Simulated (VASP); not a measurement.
# C12N in VASP: a series of runs

C12N is run at these levels: PBE+D3(BJ); tasks: single point.

All numbers are computed with VASP 6.6.1; they aren't measurements. Logs are shortened: lines on timing, memory, paths and dates and some standing lists are left out, and cuts for length are marked.

## Step 1: The cell of the first run

The cell holds a slab with vacuum, 26 atoms: a = 4.931 Å, b = 7.223 Å, c = 23.736 Å, α = 90.00°, β = 90.00°, γ = 109.96°.

## Step 2: Single point, PBE+D3(BJ)

INCAR

```
PREC     = Accurate       # precision mode
ENCUT    = 520            # plane-wave cutoff, eV
EDIFF    = 1E-7           # SCF threshold, eV
ISMEAR   = 0              # smearing method
SIGMA    = 0.05           # smearing width, eV
LREAL    = Auto         
LASPH    = T              # aspherical terms in the spheres
NELM     = 80             # most SCF steps
ALGO     = Normal         # electronic algorithm
ISIF     = 2              # what is computed and relaxed
LWAVE    = F              # write WAVECAR
LCHARG   = F              # write CHGCAR
LDIPOL   = T            
IDIPOL   = 3            
DIPOL    = 0.5 0.5 0.293
GGA      = PE             # functional
IVDW     = 12             # dispersion correction
NBANDS   = 72             # bands
ISYM     = 0
```

KPOINTS

```
regular mesh
0
Gamma
  6 4 1
```

POSCAR

```
C12N
1.0
    4.9311586502      0.0000000000      0.0000000000
   -2.4655793251      6.7895556517      0.0000000000
    0.0000000000      0.0000000000     23.7359273492
C N
24 2
Direct
    0.2500000000      0.0000000000      0.1685209068
    0.2500000000      0.5000000000      0.1685209068
    0.7500000000      0.0000000000      0.1685209068
    0.7500000000      0.5000000000      0.1685209068
    0.0000000000      0.0000000000      0.1984798698
    0.0000000000      0.5000000000      0.1984798698
    0.5000000000      0.0000000000      0.1984798698
    0.5000000000      0.5000000000      0.1984798698
    0.0000000000      0.0000000000      0.2584325666
    0.0000000000      0.5000000000      0.2584325666
    0.5000000000      0.0000000000      0.2584325666
    0.5000000000      0.5000000000      0.2584325666
    0.2500000000      0.0000000000      0.2876706604
    0.2500000000      0.5000000000      0.2876706604
    0.7500000000      0.0000000000      0.2876706604
    0.7500000000      0.5000000000      0.2876706604
    0.2500000000      0.0000000000      0.3504208151
    0.2500000000      0.5000000000      0.3504208151
    0.7500000000      0.0000000000      0.3504208151
    0.7500000000      0.5000000000      0.3504208151
    0.0000000000      0.0000000000      0.3764726449
    0.0000000000      0.5000000000      0.3764726449
    0.5000000000      0.0000000000      0.3764726449
    0.5000000000      0.5000000000      0.3764726449
    0.0000000000      0.0000000000      0.5070763477
    0.0000000000      0.0000000000      0.5534195970
```

Potentials or basis: VASP PAW PBE potentials, release 64 (C, N).

Launch:

```console
> cat potpaw_PBE.64/C/POTCAR potpaw_PBE.64/N/POTCAR > POTCAR
> mpirun -np 1 vasp_std > vasp.out
```

OUTCAR:

```text
PREC = Accurate
   ENCUT = 520
   EDIFF = 1E-7
   ISMEAR = 0
   LREAL = Auto
   LASPH = T
   NELM = 80
   ISIF = 2
   GGA = PE
   IVDW = 12
   ISYM = 0
 IVDW          = 12

 ion  position               nearest neighbor table
   1  0.250  0.000  0.169-   5 1.42   7 1.42
   2  0.250  0.500  0.169-   6 1.42   8 1.42
   3  0.750  0.000  0.169-   5 1.42   7 1.42
   4  0.750  0.500  0.169-   6 1.42   8 1.42
   5  0.000  0.000  0.198-   9 1.42   3 1.42   1 1.42
   6  0.000  0.500  0.198-  10 1.42   4 1.42   2 1.42
   7  0.500  0.000  0.198-  11 1.42   3 1.42   1 1.42
   8  0.500  0.500  0.198-  12 1.42   4 1.42   2 1.42
   9  0.000  0.000  0.258-  13 1.41  15 1.41   5 1.42
  10  0.000  0.500  0.258-  14 1.41  16 1.41   6 1.42
[... 8 lines left out ...]
  19  0.750  0.000  0.350-  21 1.38  23 1.38  15 1.49
  20  0.750  0.500  0.350-  22 1.38  24 1.38  16 1.49
  21  0.000  0.000  0.376-  17 1.38  19 1.38
  22  0.000  0.500  0.376-  18 1.38  20 1.38
  23  0.500  0.000  0.376-  17 1.38  19 1.38
  24  0.500  0.500  0.376-  18 1.38  20 1.38
  25  0.000  0.000  0.507-  26 1.10
  26  0.000  0.000  0.553-  25 1.10

IMPORTANT INFORMATION: All symmetrisations will be switched off!
NOSYMM: (Re-)initialisation of all symmetry stuff for point group C_1.

----------------------------------------------------------------------------------------

                                     Primitive cell

  volume of cell :     794.6878

  direct lattice vectors                    reciprocal lattice vectors
     4.931158650  0.000000000  0.000000000     0.202792096  0.073642522  0.000000000
    -2.465579325  6.789555652  0.000000000     0.000000000  0.147285044  0.000000000
     0.000000000  0.000000000 23.735927349     0.000000000  0.000000000  0.042130227

  length of vectors
     4.931158650  7.223375067 23.735927349     0.215749520  0.147285044  0.042130227

  position of ions in fractional coordinates (direct lattice)
     0.250000000  0.000000000  0.168520907
     0.250000000  0.500000000  0.168520907
     0.750000000  0.000000000  0.168520907
     0.750000000  0.500000000  0.168520907
     0.000000000  0.000000000  0.198479870
     1.000000000  0.500000000  0.198479870
[... 18 lines left out ...]
     0.000000000  0.000000000  0.507076348
     0.000000000  0.000000000  0.553419597

  ion indices of the primitive-cell ions
   primitive index   ion index
                 1           1
                 2           2
                 3           3
                 4           4
                 5           5
                 6           6
[... 18 lines left out ...]
                25          25
                26          26

----------------------------------------------------------------------------------------

 KPOINTS: regular mesh

Automatic generation of k-mesh.
 Grid dimensions read from file:
 generate k-points for:    6    4    1

 Generating k-lattice:

  Cartesian coordinates                     Fractional coordinates (reciprocal lattice)
     0.033798683  0.012273754  0.000000000     0.166666667 -0.000000000  0.000000000
     0.000000000  0.036821261  0.000000000     0.000000000  0.250000000  0.000000000
     0.000000000  0.000000000  0.042130227     0.000000000  0.000000000  1.000000000

  Length of vectors
     0.035958253  0.036821261  0.042130227

  Shift w.r.t. Gamma in fractional coordinates (k-lattice)
     0.000000000  0.000000000  0.000000000

 -----------------------------------------------------------------------------
|                                                                             |
|           W    W    AA    RRRRR   N    N  II  N    N   GGGG   !!!           |
|           W    W   A  A   R    R  NN   N  II  NN   N  G    G  !!!           |
|           W    W  A    A  R    R  N N  N  II  N N  N  G       !!!           |
|           W WW W  AAAAAA  RRRRR   N  N N  II  N  N N  G  GGG   !            |
|           WW  WW  A    A  R   R   N   NN  II  N   NN  G    G                |
|           W    W  A    A  R    R  N    N  II  N    N   GGGG   !!!           |
|                                                                             |
|     Your reciprocal lattice and k-lattice belong to different lattice       |
|     classes:                                                                |
|                                                                             |
|        The reciprocal lattice is base centered orthorhombic,                |
|        whereas your k-lattice is simple monoclinic.                         |
|                                                                             |
|     Results are often still useful ...                                      |
|                                                                             |
 -----------------------------------------------------------------------------

 WARNING: IBZKPT: internal override: KBLOWUP is changed to .FALSE.
      ... skipping the blow-up phase ...

 Subroutine IBZKPT returns following result:
 ===========================================

 Found     14 irreducible k-points:

 Following reciprocal coordinates:
            Coordinates               Weight
  0.000000  0.000000  0.000000      1.000000
  0.166667  0.000000  0.000000      2.000000
  0.333333 -0.000000  0.000000      2.000000
  0.500000 -0.000000  0.000000      1.000000
  0.000000  0.250000  0.000000      2.000000
  0.166667  0.250000  0.000000      2.000000
  0.333333  0.250000  0.000000      2.000000
  0.500000  0.250000  0.000000      2.000000
 -0.333333  0.250000  0.000000      2.000000
 -0.166667  0.250000  0.000000      2.000000
  0.000000  0.500000  0.000000      1.000000
  0.166667  0.500000  0.000000      2.000000
  0.333333  0.500000  0.000000      2.000000
  0.500000  0.500000  0.000000      1.000000
   k-points           NKPTS =     14   k-points in BZ     NKDIM =     14   number of bands    NBANDS=     72
   number of dos      NEDOS =    301   number of ions     NIONS =     26
   total plane-waves  NPLWV = 388800
   dimension x,y,z NGX =    40 NGY =   54 NGZ =  180
   dimension x,y,z NGXF=    80 NGYF=  108 NGZF=  360
   ions per type =              24   2
   NGX,Y,Z   is equivalent  to a cutoff of  13.49, 12.43, 12.61 a.u.
   NGXF,Y,Z  is equivalent  to a cutoff of  26.97, 24.86, 25.21 a.u.
 SYSTEM =  unknown system
   PREC   = accura    normal or accurate (medium, high low for compatibility)
   ISTART =      0    job   : 0-new  1-cont  2-samecut
   ICHARG =      2    charge: 1-file 2-atom 10-const
   ISPIN  =      1    spin polarized calculation?
   LNONCOLLINEAR =      F non collinear calculations
   LSORBIT =      F    spin-orbit coupling
   LASPH  =      T    aspherical Exc in radial PAW
   ENCUT  =  520.0 eV  38.22 Ry    6.18 a.u.   9.17 13.43 44.13*2*pi/ulx,y,z
   NELM   =     80;   NELMIN=  2; NELMDL= -5     # of ELM steps
   EDIFF  = 0.1E-06   stopping-criterion for ELM
   LREAL  =      T    real-space projection
   EDIFFG = 0.1E-05   stopping-criterion for IOM
   NSW    =      0    number of steps for IOM
   IBRION =     -1    ionic relax: 0-MD 1-quasi-New 2-CG
   NFREE  =      0    steps in history (QN), initial steepest desc. (CG)
   ISIF   =      2    stress and relaxation
   ISYM   =      0    0-nonsym 1-usesym 2-fastsym
   POTIM  = 0.5000    time-step for ionic-motion
   TEBEG  =    0.0;   TEEND  =   0.0 temperature during run
   PSTRESS=    0.0 pullay stress
   NELECT =     106.0000    total number of electrons
   NUPDOWN=      -1.0000    fix difference up-down
   EMIN   =  10.00;   EMAX   =-10.00  energy-range for DOS
   EFERMI =   0.00;   METHOD = LEGACY
   ISMEAR =     0;   SIGMA  =   0.05  broadening in eV -4-tet -1-fermi 0-gaus
   EFERMI_NEDOS =   21; number of points for ismear=-14 and -15
   IALGO  =     38    algorithm
   IMIX   =      4    mixing-type and parameters
     AMIX     =   0.40;   BMIX     =  1.00
     AMIX_MAG =   1.60;   BMIX_MAG =  1.00
  volume/ion in A,a.u.               =      30.56       206.26
  Fermi-wavevector in a.u.,A,eV,Ry     =   0.836459  1.580678  9.519500  0.699663
  Thomas-Fermi vector in A             =   1.950187
   LORBIT       =      0    0 simple, 1 ext, 2 COOP (PROOUT), +10 PAW based schemes
   GGA     = PE    functional components
   LHFCALC =     F    Hartree Fock is set to
   AEXX    =    0.0000 exact exchange contribution
   IVDW    =    12    specifies the selected vdW correction
   LEPSILON=     F    determine dielectric tensor
   LRPA    =     F    only Hartree local field effects (RPA)
 non-spin polarized calculation
 Gauss-broadening in eV      SIGMA  =   0.05
  energy-cutoff  :      520.00
  volume of cell :      794.69
 maximum number of plane-waves:     21426
 NGX is ok and might be reduce to    40

 dipolmoment           0.000000      0.000000      0.066974 electrons x Angstroem

 number of electron     106.0000014 magnetization

 dipolmoment           0.000000      0.000000     -0.126164 electrons x Angstroem

 Free energy of the ion-electron system (eV)
  ---------------------------------------------------
  ext. energy  EPLUGINS =         0.00000000
  ---------------------------------------------------
  free energy    TOTEN  =      -211.95430869 eV

  energy without entropy =     -211.92586664  energy(sigma->0) =     -211.94008767

 E-fermi :  -3.4775     XC(G=0):  -3.9314

 val. band max:       -3.4801317513   @ k =   0.3333  -0.0000   0.0000
 cond. band min:      -3.4717731968   @ k =   0.3333   0.2500   0.0000
 fundamental gap:      0.0083585545
 Fermi energy:        -3.4774603744

 k-point     1 :       0.0000    0.0000    0.0000
  band No.  band energies     occupation
      1     -25.7847      2.00000
      2     -22.2960      2.00000
      3     -22.0324      2.00000
      4     -20.5906      2.00000
      5     -20.3444      2.00000
      6     -18.2277      2.00000
[... 57 lines left out ...]
     64      -0.2755      0.00000
     65       0.6231      0.00000

 k-point     2 :       0.1667    0.0000    0.0000
  band No.  band energies     occupation
      1     -25.7845      2.00000
      2     -22.1692      2.00000
      3     -21.9166      2.00000
      4     -20.4683      2.00000
      5     -20.2326      2.00000
      6     -19.2214      2.00000
[... 805 lines left out ...]
     64       0.6377      0.00000
     65       1.0304      0.00000

 k-point    14 :       0.5000    0.5000    0.0000
  band No.  band energies     occupation
      1     -25.7839      2.00000
      2     -21.1666      2.00000
      3     -21.1634      2.00000
      4     -20.9930      2.00000
      5     -20.9903      2.00000
      6     -19.5066      2.00000
[... 57 lines left out ...]
     64       2.0565      0.00000
     65       2.0632      0.00000
 [bands above 65 left out]

------------------------ aborting loop because EDIFF is reached ----------------------------------------

 vacuum level on the upper side and lower side of the slab       (xc-potential included)        -0.426         0.243

 Edisp (eV)   -2.89241

 E8    (eV) :    -0.8544

  FORCE on cell =-STRESS in cart. coord.  units (eV):
  Direction    XX          YY          ZZ          XY          YZ          ZX
  --------------------------------------------------------------------------------------
  -------------------------------------------------------------------------------------
  Total      -0.40013    -0.86639     6.49051     0.03525     0.00000     0.00000
  in kB      -0.80672    -1.74674    13.08557     0.07107     0.00000     0.00000
  external pressure =        3.51 kB  Pullay stress =        0.00 kB

 VOLUME and BASIS-vectors are now :
 -----------------------------------------------------------------------------
  energy-cutoff  :      520.00
  volume of cell :      794.69
      direct lattice vectors                 reciprocal lattice vectors
     4.931158650  0.000000000  0.000000000     0.202792096  0.073642522  0.000000000
    -2.465579325  6.789555652  0.000000000     0.000000000  0.147285044  0.000000000
     0.000000000  0.000000000 23.735927349     0.000000000  0.000000000  0.042130227

 POSITION                                       TOTAL-FORCE (eV/Angst)
 -----------------------------------------------------------------------------------
      1.23279      0.00000      4.00000         0.017748      0.000003      1.807271
      0.00000      3.39478      4.00000        -0.000064      0.001250      1.834885
      3.69837      0.00000      4.00000        -0.017748     -0.000003      1.807271
      2.46558      3.39478      4.00000         0.000064     -0.001250      1.834885
      0.00000      0.00000      4.71110         0.000001     -0.000000     -3.423844
     -1.23279      3.39478      4.71110         0.000001     -0.000000     -3.460071
[... 18 lines left out ...]
      0.00000      0.00000     12.03593         0.000000      0.000000     -2.083914
      0.00000      0.00000     13.13593        -0.000000     -0.000000      2.111467
 -----------------------------------------------------------------------------------
    total drift:                               -0.000000      0.000000     -0.052157

  FREE ENERGIE OF THE ION-ELECTRON SYSTEM (eV)
  ---------------------------------------------------
  free  energy   TOTEN  =      -214.8467205220 eV

  energy  without entropy=     -214.8182784739  energy(sigma->0) =     -214.83249950

 vacuum level on the upper side and lower side of the slab         2.706         3.386
```

It took 66 min on 1 thread of Oxide Virtual Turin-like, shared host; peak memory 1 GiB.

Results:

```
Free energy                : -214.8467 eV
Largest force              : 3.460 eV/Å
Band gap on the k mesh     : zero (bands 53 and 54 overlap by 0.09 eV)
Dispersion energy per atom : -0.111 eV
```

Forces in eV/Å, atoms in the order of the input:
```
C    0.018  0.000  1.807
C    0.000  0.001  1.835
C   -0.018  0.000  1.807
C    0.000 -0.001  1.835
C    0.000  0.000 -3.424
C    0.000  0.000 -3.460
C    0.000  0.000 -3.403
C    0.000  0.000 -3.460
C    0.000  0.000  1.550
C    0.000  0.000  1.585
C    0.000  0.000  1.584
C    0.000  0.000  1.585
C   -0.036  0.000  0.012
C    0.000 -0.003 -0.005
C    0.036  0.000  0.012
C    0.000  0.003 -0.005
C    0.008  0.000  0.071
C    0.000 -0.001 -0.022
C   -0.008  0.000  0.071
C    0.000  0.001 -0.022
C    0.000  0.000 -0.276
C    0.000  0.000  0.072
C    0.000  0.000  0.151
C    0.000  0.000  0.072
N    0.000  0.000 -2.084
N    0.000  0.000  2.111
```

Levels at points of the mesh, in eV from the Fermi level:
```tsv
k point	band 51	band 52	band 53	band 54	band 55	band 56
(0.00, 0.00, 0.00)	-0.30	-0.29	-0.08	0.49	0.49	0.52
(0.50, 0.00, 0.00)	-0.12	-0.06	-0.05	0.04	0.04	0.16
(0.00, 0.50, 0.00)	-0.29	-0.29	-0.28	0.49	0.52	0.67
(0.50, 0.50, 0.00)	-0.12	-0.06	-0.05	0.04	0.04	0.16
```

Caveat: the standard files for N, O and F lose accuracy on very short bonds.

## Step 3: Single point, PBE+D3(BJ)

INCAR

```
SYSTEM = C12N
PREC     = Accurate       ! precision mode
ENCUT    = 520            ! plane-wave cutoff, eV
EDIFF    = 1E-7           ! SCF threshold, eV
ISMEAR   = 0              ! smearing method
SIGMA    = 0.05           ! smearing width, eV
LREAL    = Auto         
LASPH    = .True.         ! aspherical terms in the spheres
NELM     = 80             ! most SCF steps
ALGO     = Normal         ! electronic algorithm
ISIF     = 2              ! what is computed and relaxed
LWAVE    = .False.        ! write WAVECAR
LCHARG   = .True.         ! write CHGCAR
LDIPOL   = .True.       
IDIPOL   = 3            
DIPOL    = 0.5 0.5 0.293
GGA      = PE             ! functional
IVDW     = 12             ! dispersion correction
LELF     = .True.         ! ELF
LVHAR    = .True.       
LVACPOTAV= .True.       
ISYM     = 0            
NBANDS   = 72             ! bands
```

KPOINTS

```
regular mesh
0
Gamma
  6 4 1
  0 0 0
```

POSCAR, as its differences from that of step 2:

```diff
@@ -32,3 +32,3 @@
     0.5000000000      0.5000000000      0.3764726449
-    0.0000000000      0.0000000000      0.5070763477
-    0.0000000000      0.0000000000      0.5534195970
+    0.2500000000      0.0000000000      0.5070763477
+    0.2500000000      0.0000000000      0.5534195970
```

Potentials or basis: VASP PAW PBE potentials, release 64 (C, N).

Launch:

```console
> cat potpaw_PBE.64/C/POTCAR potpaw_PBE.64/N/POTCAR > POTCAR
> mpirun -np 1 vasp_std > vasp.out
```

Run time: 69 min. Hardware: 1 thread of Oxide Virtual Turin-like, shared host; peak memory 0.98 GiB.

It converged, with:

```yaml
Free_energy: -214.8719 eV
Largest_force: 3.454 eV/Å
Band_gap_on_the_k_mesh: zero (bands 53 and 54 overlap by 0.08 eV)
Dispersion_energy_per_atom: -0.111 eV
```

Forces on the atoms (eV/Å):
```
C    0.000  0.000  1.818
C    0.000  0.000  1.832
C    0.000  0.000  1.794
C    0.000  0.000  1.832
C   -0.004  0.000 -3.410
C    0.000  0.000 -3.454
C    0.004  0.000 -3.410
C    0.000  0.000 -3.454
C   -0.034  0.000  1.563
C    0.000  0.001  1.581
C    0.034  0.000  1.563
C    0.000 -0.001  1.581
C    0.000  0.000  0.051
C    0.000  0.000 -0.002
C    0.000  0.000 -0.014
C    0.000  0.000 -0.002
C    0.000  0.000  0.251
C    0.000  0.000 -0.014
C    0.000  0.000 -0.121
C    0.000  0.000 -0.014
C   -0.135  0.000 -0.020
C    0.000 -0.006  0.061
C    0.135  0.000 -0.020
C    0.000  0.006  0.061
N    0.000  0.000 -2.175
N    0.000  0.000  2.119
```

Levels at points of the mesh, in eV from the Fermi level:
```csv
k point,band 51,band 52,band 53,band 54,band 55,band 56
"(0.00, 0.00, 0.00)",-0.30,-0.29,-0.08,0.49,0.49,0.52
"(0.50, 0.00, 0.00)",-0.12,-0.07,-0.04,0.04,0.05,0.15
"(0.00, 0.50, 0.00)",-0.29,-0.29,-0.28,0.50,0.52,0.67
"(0.50, 0.50, 0.00)",-0.12,-0.07,-0.04,0.04,0.05,0.15
```

Caveat: the standard files for N, O and F lose accuracy on very short bonds.
